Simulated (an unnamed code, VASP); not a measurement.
YHg in VASP and in the unnamed code

Contents of INCAR:

```
SYSTEM = YHg
PREC = Accurate
ENCUT = 520
EDIFF = 1E-6
ISMEAR = -1
SIGMA = 0.08
LREAL = .FALSE.
LASPH = .TRUE.
NELM = 80
ALGO = Normal
ISIF = 2
LWAVE = .FALSE.
LCHARG = .FALSE.
NBANDS = 18
```

File KPOINTS:

```
Automatic mesh
0
G
  11 11 11
  0 0 0
```

File POSCAR:

```
YHg
1.0
    3.7188200000      0.0000000000      0.0000000000
    0.0000000000      3.7188200000      0.0000000000
    0.0000000000      0.0000000000      3.6820000000
Y Hg
1 1
Direct
    0.5000000000      0.5000000000      0.5000000000
    0.0000000000      0.0000000000      0.0000000000
```

Input for the unnamed code:

```yaml
crystal:
  lattice:
    - [3.71882, 0.0, 0.0]
    - [0.0, 3.71882, 0.0]
    - [0.0, 0.0, 3.682]
  atoms:
    - { symbol: "Y", position: [0.5, 0.5, 0.5] }
    - { symbol: Hg, position: [0.0, 0.0, 0.0] }
kpoints:
  mp_grid: { grid: [11, 11, 11] }
  band_path:
    path:
      - [0.0, 0.0, 0.0]
      - [0.0, 0.5, 0.0]
      - [0.5, 0.5, 0.0]
      - [0.0, 0.0, 0.0]
      - [0.0, 0.0, 0.5]
      - [0.0, 0.5, 0.5]
      - [0.5, 0.5, 0.5]
      - [0.0, 0.0, 0.5]
      - [0.0, 0.5, 0.0]
    npoints: 5
scf:
  occupations: { method: fermi_dirac, width: 0.08 }
hamiltonian:
  xc: lda
  pseudopotentials: { kind: all_electron, lapw: { basis_error: 0.00025 } }
output:
  forces: true
  stress: true
  eigenvalues: true
```

Change from the starting cell: equal xx and yy strain of +1 %.

Alike in both runs: task single point; functional LDA; k mesh 11 × 11 × 11; occupations fermi-dirac, width 0.08 eV; no spin polarisation.

|  | VASP | unnamed code |
| --- | --- | --- |
| version | VASP 6.6.1 | unnamed code |
| potentials or method | VASP PAW LDA potentials, release 64 (Y_sv, Hg), cutoff 520 eV | all-electron LAPW, scalar-relativistic |

|  | VASP | unnamed code | unnamed code less VASP |
| --- | --- | --- | --- |
| pressure (GPa) | -4.5 | -4.7 | -0.17 |
| traceless stress, the component that is largest in VASP (GPa) | 0.21 | 0.21 | -0.003 |

LDA's correlation is that of Perdew and Zunger in VASP and of Perdew and Wang (1992) in the unnamed code. The unnamed code ran all-electron here, and VASP with PAW potentials.

Neither program's run includes spin-orbit coupling.

Run times:

|  | VASP | unnamed code |
| --- | --- | --- |
| wall time | not given | 65 s |
| run on | 1 core | 1 thread |
| processor | Intel Xeon 6975P-C (Granite Rapids) | Arm Neoverse V2 |
| launch command | `mpirun -np 1 vasp_std > vasp.out` | `dft run input.yaml --threads 1 --pin off --max-ram 3072MiB --backend cpu --events-out ev --progress --plain --runs-dir out` |

Each run was timed once on a host shared with other jobs, which can slow it. A time includes anything else that the run computed. The unnamed code was a development build.
